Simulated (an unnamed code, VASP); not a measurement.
**P in VASP and in the unnamed code**

The input INCAR:

```
SYSTEM = P
  ALGO = Normal
  EDIFF = 1E-6
  ENCUT = 520
  GGA = PS
  ISIF = 2
  ISMEAR = 0
  LASPH = .True.
  LCHARG = .False.
  LREAL = .False.
  LWAVE = .False.
  NBANDS = 18
  NELM = 100
  PREC = Accurate
  SIGMA = 0.05
```

KPOINTS

```
k-points
0
Gamma
  8 1 6
  0 0 0
```

Contents of POSCAR:

```
P
1.0
    3.0216177471      0.0000000000      0.0000000000
    0.0000000000     32.0847673518      0.0000000000
    0.0000000000      0.0000000000      4.0819573385
P
4
Direct
    0.0000000000      0.9696876239      0.5826201324
    0.0000000000      0.0303123761      0.4173798676
    0.5000000000      0.0303123761      0.0826201324
    0.5000000000      0.9696876239      0.9173798676
```

Input for the unnamed code:

```yaml
crystal:
  lattice:
    - [3.0216177471, 0.0, 0.0]
    - [0.0, 32.0847673518, 0.0]
    - [0.0, 0.0, 4.0819573385]
  atoms:
    - { symbol: P, position: [0.0, 0.9696876239, 0.5826201324] }
    - { symbol: P, position: [0.0, 0.0303123761, 0.4173798676] }
    - { symbol: P, position: [0.5, 0.0303123761, 0.0826201324] }
    - { symbol: P, position: [0.5, 0.9696876239, 0.9173798676] }
basis:
  ecutwfc: 420
kpoints:
  mp_grid: { grid: [8, 1, 6] }
hamiltonian:
  xc: pbesol
scf:
  occupations: { method: gaussian, width: 0.05 }
output:
  forces: true
  stress: true
  eigenvalues: true
```

Change from the starting cell: strain -0.080 along x and y, -0.080 along z, atoms carried along.

Alike in both runs: task single point; functional PBEsol; k mesh 8 × 1 × 6; occupations gaussian, width 0.05 eV; no spin polarisation.

```csv
,VASP,unnamed code
version,VASP 6.6.1,unnamed code
potentials or method,"VASP PAW PBE potentials, release 64 (P)","scalar-relativistic, plane waves, PAW"
plane-wave cutoff (eV),520,420
valence electrons in the cell,20,20
```

The unnamed code gave:

* gap on the k mesh at the Fermi level (eV): 0.21
* least direct gap on the mesh (eV): 0.44
* rms of the force components (eV/Å): 1.826

Q: Which values does VASP return?

A: gap on the k mesh at the Fermi level (eV): 0.23; least direct gap on the mesh (eV): 0.46; rms of the force components (eV/Å): 1.802.

VASP's potentials were made for PBE, not for PBEsol. Atom by atom the forces differ by 0.025 eV/Å (rms over components).

How long it took:

- unnamed code: 3.3 s of wall time on 2 threads of an AMD EPYC 7R43 (Zen 3), started by `dft run input.yaml --threads 2 --pin off --max-ram 5120MiB --backend cpu --events-out ev --progress --plain --runs-dir out`.

Each time is that of a single run on a shared host, so it is rough. A run may also have computed things that aren't shown. The unnamed code was a development build. These times show the scale of the cost.
